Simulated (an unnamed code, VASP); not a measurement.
# Two plane-wave programs on Si

INCAR

```
PREC = Accurate
ENCUT = 520
EDIFF = 1E-6
ISMEAR = 0
SIGMA = 0.03
LREAL = F
LASPH = T
NELM = 80
ALGO = Normal
ISIF = 2
LWAVE = F
LCHARG = F
GGA = CA
NBANDS = 16
```

KPOINTS

```
regular mesh
0
Gamma
  12 12 6
```

POSCAR

```
Si
1.0
    3.8537843876      0.0000000000      0.0000000000
   -1.9268921938      3.3374751803      0.0000000000
    0.0000000000      0.0000000000      6.1198096075
Si
4
Direct
    0.3333333333      0.6666666667      0.0391837161
    0.6666666667      0.3333333333      0.5391837161
    0.3333333333      0.6666666667      0.4608162839
    0.6666666667      0.3333333333      0.9608162839
```

Input for the unnamed code:

```yaml
crystal:
  lattice:
    - [3.8537843876, 0.0, 0.0]
    - [-1.9268921938, 3.3374751803, 0.0]
    - [0.0, 0.0, 6.1198096075]
  atoms:
    - { symbol: Si, position: [0.3333333333, 0.6666666667, 0.0391837161] }
    - { symbol: Si, position: [0.6666666667, 0.3333333333, 0.5391837161] }
    - { symbol: Si, position: [0.3333333333, 0.6666666667, 0.4608162839] }
    - { symbol: Si, position: [0.6666666667, 0.3333333333, 0.9608162839] }
basis:
  ecutwfc: 420
kpoints:
  mp_grid: { grid: [12, 12, 6] }
hamiltonian:
  xc: lda
  pseudopotentials: { kind: paw, paw: { folder: soft_1 } }
scf:
  occupations: { method: gaussian, width: 0.03 }
output:
  forces: true
  stress: true
  eigenvalues: true
```

Alike in both runs: task single point; functional LDA; k mesh 12 × 12 × 6; occupations gaussian, width 0.03 eV; no spin polarisation.

|  | VASP | unnamed code |
| --- | --- | --- |
| version | VASP 6.6.1 | unnamed code |
| potentials or method | VASP PAW LDA potentials, release 64 (Si), cutoff 520 eV | scalar-relativistic, plane waves, PAW |
| valence electrons in the cell | 16 | 16 |

```csv
,VASP,unnamed code,unnamed code less VASP
gap on the k mesh at the Fermi level (eV),none,none,-
pressure (GPa),0.7,0.6,-0.05
"traceless stress, the component that is largest in VASP (GPa)",-5.11,-5.10,+0.006
rms of the force components (eV/Å),1.140,1.140,-0.0001
```

LDA's correlation is that of Perdew and Zunger in VASP and of Perdew and Wang (1992) in the unnamed code. Atom by atom the forces differ by 0.000 eV/Å (rms over components). A gap of «none» marks a metal or a gap that the smearing closes.

Time and hardware:

- unnamed code: 4.1 s of wall time on 2 threads of an Arm Neoverse N1, started by `dft run input.yaml --threads 2 --pin off --max-ram 4096MiB --backend cpu --events-out ev --progress --plain --runs-dir out`.

Each run was timed once on a host shared with other jobs, which can slow it. A run may also have computed things that aren't shown. The unnamed code was a development build. These times show the scale of the cost.
